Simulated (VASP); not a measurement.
LaBi:

```
La Bi
1.0
     0.00000    3.69402    3.69402
     3.69402    0.00000    3.69402
     3.69402    3.69402    0.00000
La Bi
1 1
Direct
  0.00000 0.00000 0.00000
  0.25000 0.25000 0.25000
```

Base run:

* Program: VASP 6.6.1
* Functional: r2SCAN
* Potentials or basis: VASP PAW PBE potentials, release 64 (La, Bi_d)
* Cutoff: 550 eV
* k mesh: 6 × 6 × 6
* Occupations: gaussian, width 0.01 eV
* Spin: no spin polarisation

Its results: band gap on the k mesh 1.50 eV; pressure -0.1 GPa.

The run is repeated on the same cell with these changes: functional from r2SCAN to LDA; potentials or basis from VASP PAW PBE potentials, release 64 (La, Bi_d) to VASP PAW LDA potentials, release 64 (La, Bi_d); cutoff from 550 eV to 500 eV. What comes out?

Band gap on the k mesh 1.14 eV (least direct gap 1.19 eV); pressure -2.0 GPa.

Caveats: the structure was generated, so it needn't be the stable form of LaBi; spin-orbit coupling is left out, which moves the levels of the heavy elements; the PAW data sets were made with another functional, which shifts forces and pressure a little (at least some runs).

A k mesh can miss the band edges.

Wall-clock times with 2 atoms in the input: LDA single point, 34 s; r2SCAN single point, 1.8 min. They ran on one MPI rank of Intel Xeon 8481C. Launch command: `mpirun -np 1 vasp_std > vasp.out`. This isn't a like-for-like benchmark. The hosts were shared with other jobs, which can slow a run.
